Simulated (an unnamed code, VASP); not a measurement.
# One calculation of Rh, two programs

The input POSCAR:

```
Rh
1.0
    2.7602792308      0.0000000000      0.0000000000
   -1.3801396154      2.3904719354      0.0000000000
    0.0000000000      0.0000000000      9.0076183359
Rh
4
Direct
    0.0000000000      1.0000000000      0.0000000000
    0.0000000000      1.0000000000      0.5000000000
    0.3333333333      0.6666666667      0.2500000000
    0.6666666667      0.3333333333      0.7500000000
```

The input INCAR.step1:

```
SYSTEM = Rh
PREC = Accurate
ENCUT = 520
ISMEAR = -1
SIGMA = 0.1
LREAL = .False.
LASPH = .True.
NELM = 80
NBANDS = 38
GGA = PE
ALGO = Normal
EDIFF = 1E-4
LWAVE = .True.
LCHARG = .False.
```

Contents of INCAR.step2:

```
SYSTEM = Rh
PREC = Accurate
ENCUT = 520
EDIFF = 1E-6
ISMEAR = -1
SIGMA = 0.1
LREAL = .False.
LASPH = .True.
NELM = 80
ALGO = Normal
ISIF = 2
LWAVE = .False.
LCHARG = .True.
METAGGA = R2SCAN
LMIXTAU = .True.
LELF = .True.
LVHAR = .True.
NBANDS = 38
ISTART = 1
```

File KPOINTS:

```
Automatic mesh
0
Gamma
  15 15 4
  0 0 0
```

Input for the unnamed code:

```yaml
crystal:
  lattice:
    - [2.7602792308, 0.0, 0.0]
    - [-1.3801396154, 2.3904719354, 0.0]
    - [0.0, 0.0, 9.0076183359]
  atoms:
    - { symbol: Rh, position: [0.0, 1.0, 0.0] }
    - { symbol: Rh, position: [0.0, 1.0, 0.5] }
    - { symbol: Rh, position: [0.3333333333, 0.6666666667, 0.25] }
    - { symbol: Rh, position: [0.6666666667, 0.3333333333, 0.75] }
hamiltonian:
  xc: r2scan
  pseudopotentials:
    kind: paw
    paw:
      Rh: "pseudopotentials/Rh.paw"
basis:
  ecutwfc: 500
  fft_grid_basis: typed
kpoints:
  mp_grid: { grid: [15, 15, 4], shift: [0, 0, 0] }
magnetization:
  spin_polarized: false
scf:
  occupations: { method: fermi_dirac, width: 0.1 }
  lower_state_search: "off"
output:
  stress: true
```

Alike in both runs: task single point; functional r2SCAN; k mesh 15 × 15 × 4; occupations fermi-dirac, width 0.1 eV; no spin polarisation.

|  | VASP | unnamed code |
| --- | --- | --- |
| version | VASP 6.6.1 | unnamed code |
| potentials or method | VASP PAW PBE potentials, release 64 (Rh_pv) | plane waves (500 eV) with PAW, scalar-relativistic |
| plane-wave cutoff (eV) | 520 | 500 |
| valence electrons in the cell | 60 | 68 |

|  | VASP | unnamed code | unnamed code less VASP |
| --- | --- | --- | --- |
| pressure (GPa) | -16.7 | -17.5 | -0.81 |
| traceless stress, the component that is largest in VASP (GPa) | -0.13 | -0.12 | +0.012 |

VASP's potentials were made for PBE, not for r2SCAN. The functional is the same, so the differences come from potentials, cutoffs and numerics. VASP's potentials hold 60 valence electrons a cell and the unnamed code's 68, so a difference there can come from the potentials and not from the codes.

Cost of the runs:

- unnamed code: 27 s of wall time on 1 thread of an Intel Xeon Platinum 8259CL (Skylake/Cascade Lake), started by `dft run input.yaml --threads 1 --pin off --max-ram 3584MiB --backend cpu --events-out ev --progress --plain --runs-dir out`.

Each run was timed once on a host shared with other jobs, which can slow it. A run may also have computed things that aren't shown. The unnamed code was a development build. These times show the scale of the cost.
